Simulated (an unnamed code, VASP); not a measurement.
## PtSe2: VASP beside the unnamed code

```xyz
12
Lattice="3.7607 0.0000 0.0000 0.0000 4.8633 0.0000 0.0000 0.0000 26.9419" Properties=species:S:1:pos:R:3 pbc="T T T"
Se    0.0000    1.2677    7.5000
Se    0.0000    3.5956    9.6713
Se    1.8804    1.2677   10.7569
Se    1.8804    3.5956   12.9281
Se    0.0000    1.2677   14.0138
Se    0.0000    3.5956   16.1850
Se    1.8804    1.2677   17.2706
Se    1.8804    3.5956   19.4419
Pt    1.8804    0.0000    8.5856
Pt    0.0000    0.0000   11.8425
Pt    1.8804    0.0000   15.0994
Pt    0.0000    0.0000   18.3563
```

Alike in both runs: task single point; functional PBEsol; k mesh 9 × 7 × 1; occupations gaussian, width 0.1 eV; no spin polarisation.

|  | VASP | unnamed code |
| --- | --- | --- |
| version | VASP 6.6.1 | unnamed code |
| potentials or method | VASP PAW PBE potentials, release 64 (Se, Pt) | scalar-relativistic, plane waves, PAW |
| plane-wave cutoff (eV) | 520 | 420 |
| valence electrons in the cell | 88 | 200 |

|  | VASP | unnamed code | unnamed code less VASP |
| --- | --- | --- | --- |
| gap on the k mesh at the Fermi level (eV) | none | none | - |
| rms of the force components (eV/Å) | 0.397 | 0.399 | +0.0020 |

VASP's potentials were made for PBE, not for PBEsol. A gap of «none» marks a metal or a gap that the smearing closes. With one functional, cell and mesh, what is left measures potentials, basis and numerics. VASP's potentials hold 88 valence electrons a cell and the unnamed code's 200, so a difference there can come from the potentials and not from the codes.

Spin-orbit coupling is off throughout.

Time and hardware:

|  | VASP | unnamed code |
| --- | --- | --- |
| wall time | not given | 51 s |
| run on | 1 core | 1 thread |
| processor | AMD EPYC 9R45 (Zen 5) | AMD EPYC 7R43 (Zen 3) |
| launch command | `mpirun -np 1 vasp_std > vasp.out` | `dft run input.yaml --threads 1 --pin off --max-ram 2560MiB --backend cpu --events-out ev --progress --plain --runs-dir out` |

Each run was timed once on a shared host, so it is rough. A time includes anything else that the run computed. The unnamed code was a development build.
